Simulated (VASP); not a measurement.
# HgTe (Coloradoite) (F-43m) in VASP: further runs, part 3 of 3

VASP 6.6.1.

## 5. Elastic constants, PBEsol

The input, INCAR:

```
  ALGO = Normal
  EDIFF = 1E-8
  ENCUT = 600
  GGA = PS
  IBRION = 6
  ISIF = 3
  ISMEAR = -1
  LASPH = True
  LCHARG = True
  LREAL = False
  LWAVE = False
  NBANDS = 16
  NELM = 80
  NFREE = 2
  NSW = 1
  POTIM = 0.015
  PREC = Accurate
  SIGMA = 0.05
```

The input, KPOINTS:

```
k-points
0
Gamma
  5 5 5
```

The input, POSCAR:

```
HgTe
1.0
    0.0000000000      3.2145000000      3.2145000000
    3.2145000000      0.0000000000      3.2145000000
    3.2145000000      3.2145000000      0.0000000000
Hg Te
1 1
Direct
    0.0000000000      0.0000000000      0.0000000000
    0.7500000000      0.7500000000      0.7500000000
```

Potentials or basis: VASP PAW PBE potentials, release 64 (Hg, Te).

The run is started by

```sh
> cat potpaw_PBE.64/Hg/POTCAR potpaw_PBE.64/Te/POTCAR > POTCAR
> mpirun -np 1 vasp_std > vasp.out
```

OUTCAR:

```text
EDIFF = 1E-8
   ENCUT = 600
   GGA = PS
   IBRION = 6
   ISIF = 3
   ISMEAR = -1
   LASPH = True
   LREAL = False
   NELM = 80
   NFREE = 2
   NSW = 1
   POTIM = 0.015
   PREC = Accurate

 ion  position               nearest neighbor table
   1  0.000  0.000  0.000-   2 2.78   2 2.78   2 2.78   2 2.78
   2  0.750  0.750  0.750-   1 2.78   1 2.78   1 2.78   1 2.78

  LATTYP: Found a face centered cubic cell.
 ALAT       =     6.4290000000

  Lattice vectors:

 A1 = (   0.0000000000,   3.2145000000,   3.2145000000)
 A2 = (   3.2145000000,   0.0000000000,   3.2145000000)
 A3 = (   3.2145000000,   3.2145000000,   0.0000000000)

Analysis of symmetry for initial positions (statically):
=====================================================================
 Subroutine PRICEL returns:
 Original cell was already a primitive cell.

 Routine SETGRP: Setting up the symmetry group for a
 face centered cubic supercell.

 Subroutine GETGRP returns: Found 24 space group operations
 (whereof 24 operations were pure point group operations)
 out of a pool of 48 trial point group operations.

The static configuration has the point symmetry T_d .

Analysis of symmetry for dynamics (positions and initial velocities):
[... 806 lines left out ...]
  -------------------------------------------------------------------------------------
  Total        0.8607899      0.8627647      0.8627647     -0.0000000     -0.0961589      0.0000000
  in kB       20.7604834     20.8081120     20.8081120     -0.0000000     -2.3191543      0.0000000
  external PRESSURE =      20.7922358 kB  Pullay stress =       0.0000000 kB
[... 17 lines left out ...]
  FREE ENERGIE OF THE ION-ELECTRON SYSTEM (eV)
  ---------------------------------------------------
  free  energy   TOTEN  =        -4.3265947382 eV

  energy  without entropy=       -4.3250539389  energy(sigma->0) =       -4.32582434

 INTERNAL STRAIN TENSORS FROM STRAINED CELLS
 ============================================

 INTERNAL STRAIN TENSOR FOR ION    1 for displacements in x,y,z  (eV/Angst):
          X           Y           Z          XY          YZ          ZX
  --------------------------------------------------------------------------------
  x     0.00000    -0.00000     0.00000     0.00000    -6.42434     0.00000
  y    -0.00000    -0.00000     0.00000    -0.00000     0.00000    -6.42439
  z     0.00000    -0.00000     0.00000    -6.42448    -0.00000     0.00000

 INTERNAL STRAIN TENSORS FROM DISPLACED ATOMS
 ============================================

 INTERNAL STRAIN TENSOR FOR ION    1 for displacements in x,y,z  (eV/Angst):
          X           Y           Z          XY          YZ          ZX
  --------------------------------------------------------------------------------
  x     0.00000    -0.00000    -0.00000     0.00000    -6.40677     0.00000
  y    -0.00000     0.00000    -0.00000     0.00000     0.00000    -6.40677
  z    -0.00000    -0.00000     0.00000    -6.40677     0.00000     0.00000

 INTERNAL STRAIN TENSOR FOR ION    2 for displacements in x,y,z  (eV/Angst):
          X           Y           Z          XY          YZ          ZX
  --------------------------------------------------------------------------------
  x     0.00000     0.00000     0.00000     0.00000     6.40792    -0.00000
  y     0.00000     0.00000     0.00000     0.00000     0.00000     6.40792
  z     0.00000     0.00000     0.00000     6.40792    -0.00000     0.00000

 Eigenvectors and eigenvalues of the dynamical matrix
 ----------------------------------------------------

   1 f  =    3.603245 THz    22.639855 2PiTHz  120.191310 cm-1    14.901817 meV
             X         Y         Z           dx          dy          dz
      0.000000  0.000000  0.000000     0.302283    0.159387    0.521537
      4.821750  4.821750  4.821750    -0.379018   -0.199848   -0.653931
[... 21 lines left out ...]
   6 f/i=    0.000070 THz     0.000440 2PiTHz    0.002333 cm-1     0.000289 meV
             X         Y         Z           dx          dy          dz
      0.000000  0.000000  0.000000    -0.703571    0.338985    0.036009
      4.821750  4.821750  4.821750    -0.561127    0.270355    0.028719

--------------------------------------------------------------------------------------------------------

 ELASTIC MODULI CONTR FROM IONIC RELAXATION (kBar)
 Direction    XX          YY          ZZ          XY          YZ          ZX
 --------------------------------------------------------------------------------
 XX          -0.0000     -0.0000     -0.0000     -0.0000     -0.0000     -0.0000
 YY          -0.0000     -0.0000     -0.0000     -0.0000     -0.0000     -0.0000
 ZZ          -0.0000     -0.0000     -0.0000     -0.0000     -0.0000     -0.0000
 XY          -0.0000     -0.0000     -0.0000   -238.9898      0.0000      0.0000
 YZ          -0.0000     -0.0000     -0.0000      0.0000   -238.9898      0.0000
 ZX          -0.0000     -0.0000     -0.0000      0.0000      0.0000   -238.9898
 --------------------------------------------------------------------------------

 TOTAL ELASTIC MODULI (kBar)
 Direction    XX          YY          ZZ          XY          YZ          ZX
 --------------------------------------------------------------------------------
 XX         585.7045    458.4767    458.4767     -0.0000     -0.0000     -0.0000
 YY         458.4767    585.7045    458.4767     -0.0000     -0.0000     -0.0000
 ZZ         458.4767    458.4767    585.7045     -0.0000     -0.0000     -0.0000
 XY          -0.0000     -0.0000     -0.0000    183.6361      0.0000      0.0000
 YZ          -0.0000     -0.0000     -0.0000      0.0000    183.6361      0.0000
 ZX          -0.0000     -0.0000     -0.0000      0.0000      0.0000    183.6361
 --------------------------------------------------------------------------------
```

OSZICAR:

```text
N       E                     dE             d eps       ncg     rms          rms(c)
DAV:   1     0.108600438338E+03    0.10860E+03   -0.85837E+03   320   0.108E+03
DAV:   2    -0.911015681289E+00   -0.10951E+03   -0.10227E+03   360   0.237E+02
DAV:   3    -0.453923880096E+01   -0.36282E+01   -0.36191E+01   384   0.445E+01
[... 213 lines left out ...]
DAV:   2    -0.432661645367E+01   -0.51115E-03   -0.62739E-03  1040   0.446E-01    0.109E-01
DAV:   3    -0.432659462464E+01    0.21829E-04   -0.10491E-04  1104   0.637E-02    0.466E-02
DAV:   4    -0.432659477153E+01   -0.14689E-06   -0.86190E-06  1072   0.175E-02    0.867E-03
DAV:   5    -0.432659468378E+01    0.87756E-07   -0.80868E-07  1040   0.534E-03    0.435E-03
DAV:   6    -0.432659473049E+01   -0.46716E-07   -0.78592E-08  1112   0.170E-03    0.814E-04
DAV:   7    -0.432659473819E+01   -0.76964E-08   -0.58890E-09   800   0.505E-04
  17 F= -.43265947E+01 E0= -.43258243E+01  d E =-.154080E-02
```

stdout:

```text
POSCAR found type information on POSCAR HgTe
 POSCAR found :  2 types and       2 ions
 scaLAPACK will be used
 -----------------------------------------------------------------------------
|                                                                             |
|                                                                             |
|     You enforced a specific xc type in the INCAR file but a different       |
|     I HOPE YOU KNOW WHAT YOU ARE DOING!                                     |
|                                                                             |
[... 33 lines left out ...]
 Finite differences progress:
 bond charge predicted
 Finite differences progress:
 bond charge predicted
 Finite differences progress:
 bond charge predicted
 Finite differences progress:
 bond charge predicted
 Finite differences progress:
 bond charge predicted
 Finite differences progress:
```

Run time: 4 min. Hardware: 1 thread of Intel Xeon 6975P-C (Granite Rapids), shared host; peak memory 0.25 GiB.

What came out:

| Property | Result |
| --- | --- |
| Elastic constants C11, C12, C44 | 61, 48, 18 GPa |
| Voigt bulk modulus | 52 GPa |
| Highest phonon frequency at Γ, LO-TO splitting left out | 120 cm⁻¹ |

Phonon frequencies in cm⁻¹ (negative: imaginary):
| q point | frequencies |
| --- | --- |
| (0.000, 0.000, 0.000) | 0 0 0 120 120 120 |

Elastic tensor in Voigt notation (GPa, in the Cartesian axes of the cell as first typed):
```
61 48 48  0  0  0
48 61 48  0  0  0
48 48 61  0  0  0
 0  0  0 18  0  0
 0  0  0  0 18  0
 0  0  0  0  0 18
```

Clamped-ion elastic tensor (GPa):
```
61 48 48  0  0  0
48 61 48  0  0  0
48 48 61  0  0  0
 0  0  0 42  0  0
 0  0  0  0 42  0
 0  0  0  0  0 42
```

Note on the elastic constants: the cell is under a pressure of 2.1 GPa, the mean of the first three numbers on OUTCAR's first "in kB" line. That line isn't among those quoted here. By convention, VASP's IBRION = 6 tables give the curvature of the energy in logarithmic strain, while the moduli and stability follow from the slopes of stress against strain. In a stressed cell the two differ by the pressure in the nine constants of the upper-left block (C11, C12, …, C33). So 2.1 GPa was added to those nine, and the others, such as C44, are unchanged. That makes C11 61 GPa in place of 59, and the Voigt bulk modulus 52 GPa in place of 50. The table in the OUTCAR excerpt is as VASP printed it.

Caveat: the cell is under stress, which shifts elastic constants; the PAW data sets were made with another functional, which shifts forces and pressure a little; spin-orbit coupling is left out, which moves the levels of the heavy elements.

## 6. Vibrations by perturbation theory, LDA

The input, INCAR:

```
SYSTEM = HgTe
PREC = Accurate
ENCUT = 520
EDIFF = 1E-8
ISMEAR = -1
SIGMA = 0.05
LREAL = .FALSE.
LASPH = .TRUE.
NELM = 80
ALGO = Normal
ISIF = 2
LWAVE = .FALSE.
LCHARG = .TRUE.
NBANDS = 16
IBRION = 8
NSW = 1
```

The input, KPOINTS:

```
regular mesh
0
G
  6 6 6
  0 0 0
```

POSCAR is that of step 5.

Potentials or basis: VASP PAW LDA potentials, release 64 (Hg, Te).

The run is started by

```sh
> cat potpaw_LDA.64/Hg/POTCAR potpaw_LDA.64/Te/POTCAR > POTCAR
> mpirun -np 1 vasp_std > vasp.out
```

OUTCAR:

```text
SYSTEM = HgTe
   PREC = Accurate
   ENCUT = 520
   EDIFF = 1E-8
   ISMEAR = -1
   LREAL = .FALSE.
   LASPH = .TRUE.
   NELM = 80
   ISIF = 2
   IBRION = 8
   NSW = 1

 ion  position               nearest neighbor table
   1  0.000  0.000  0.000-   2 2.78   2 2.78   2 2.78   2 2.78
   2  0.750  0.750  0.750-   1 2.78   1 2.78   1 2.78   1 2.78

  LATTYP: Found a face centered cubic cell.
 ALAT       =     6.4290000000

  Lattice vectors:

 A1 = (   0.0000000000,   3.2145000000,   3.2145000000)
 A2 = (   3.2145000000,   0.0000000000,   3.2145000000)
 A3 = (   3.2145000000,   3.2145000000,   0.0000000000)

Analysis of symmetry for initial positions (statically):
=====================================================================
 Subroutine PRICEL returns:
 Original cell was already a primitive cell.

[... 523 lines left out ...]

 INTERNAL STRAIN TENSOR  FOR ION    2  DIRECTION 1   (eV/Angst):
 -----------------------------------------------------------------------------
     0.00603  0.00000  0.00000
     0.00000  0.00492  5.56037
     0.00000  5.56037  0.00492

 INTERNAL STRAIN TENSOR FOR ION    2 for displacements in x,y,z  (eV/Angst):
          X           Y           Z          XY          YZ          ZX
  --------------------------------------------------------------------------------
  x    -0.00000    -0.00000    -0.00000     0.00000     5.56037     0.00000
  y     0.00000    -0.00000     0.00000     0.00000     0.00000     5.56037
  z    -0.00000    -0.00000    -0.00000     5.56037     0.00000     0.00000

 SECOND DERIVATIVES (NOT SYMMETRIZED)
 ------------------------------------
               1X          1Y          1Z          2X          2Y          2Z
  1X    -4.074276    0.000000    0.000000    4.074276    0.000000    0.000000
  1Y     0.000000   -4.074276    0.000000    0.000000    4.074276    0.000000
  1Z     0.000000    0.000000   -4.074276    0.000000    0.000000    4.074276
  2X     4.071968    0.000000    0.000000   -4.071968    0.000000    0.000000
  2Y     0.000000    4.071968    0.000000    0.000000   -4.071968    0.000000
  2Z     0.000000    0.000000    4.071968    0.000000    0.000000   -4.071968

 Eigenvectors and eigenvalues of the dynamical matrix
 ----------------------------------------------------

   1 f  =    3.572592 THz    22.447259 2PiTHz  119.168852 cm-1    14.775048 meV
             X         Y         Z           dx          dy          dz
      0.000000  0.000000  0.000000     0.000000    0.623646    0.000000
      4.821750  4.821750  4.821750     0.000000   -0.781707    0.000000
[... 21 lines left out ...]
   6 f/i=    0.000493 THz     0.003100 2PiTHz    0.016458 cm-1     0.002041 meV
             X         Y         Z           dx          dy          dz
      0.000000  0.000000  0.000000     0.000000    0.000000    0.781707
      4.821750  4.821750  4.821750     0.000000    0.000000    0.623646

--------------------------------------------------------------------------------------------------------

 ELASTIC MODULI CONTR FROM IONIC RELAXATION (kBar)
 Direction    XX          YY          ZZ          XY          YZ          ZX
 --------------------------------------------------------------------------------
 XX          -0.0000      0.0000      0.0000     -0.0000      0.0000      0.0000
 YY           0.0000     -0.0000     -0.0000     -0.0000     -0.0000      0.0000
 ZZ           0.0000     -0.0000     -0.0000      0.0000     -0.0000      0.0000
 XY          -0.0000     -0.0000      0.0000   -194.5531      0.0000      0.0000
 YZ           0.0000     -0.0000     -0.0000      0.0000   -194.5531      0.0000
 ZX           0.0000      0.0000      0.0000      0.0000      0.0000   -194.5531
 --------------------------------------------------------------------------------
```

OSZICAR:

```text
N       E                     dE             d eps       ncg     rms          rms(c)
DAV:   1     0.107017354858E+03    0.10702E+03   -0.81542E+03   520   0.973E+02
DAV:   2    -0.146991069533E+01   -0.10849E+03   -0.10117E+03   632   0.232E+02
DAV:   3    -0.522307328852E+01   -0.37532E+01   -0.37423E+01   584   0.438E+01
DAV:   4    -0.525812516535E+01   -0.35052E-01   -0.35050E-01   792   0.401E+00
[... 39 lines left out ...]
RMM:   8    -0.486881945404E-01   -0.24441E-07    0.13324E-08  2551   0.187E-04    0.183E-04
RMM:   9    -0.486882166928E-01   -0.22152E-07    0.16037E-09  2502   0.556E-05    0.131E-05
RMM:  10    -0.486882548844E-01   -0.38192E-07   -0.56339E-09  2615   0.221E-05    0.581E-06
RMM:  11    -0.486882780571E-01   -0.23173E-07    0.41991E-09  2482   0.160E-05    0.266E-06
RMM:  12    -0.486882817591E-01   -0.37020E-08    0.10250E-08  2041   0.135E-05    0.388E-07
 Linear response finished
```

It took 3.6 min on 1 thread of AMD EPYC 7R43 (Zen 3), shared host; peak memory 0.25 GiB.

What came out:

```yaml
Highest_phonon_frequency_at_Γ_LO-TO_splitting_left_out: 119 cm⁻¹
```

Phonon frequencies in cm⁻¹ (negative: imaginary):
```
              q point        frequencies
(0.000, 0.000, 0.000)  0 0 0 119 119 119
```

Caveat: spin-orbit coupling is left out, which moves the levels of the heavy elements.
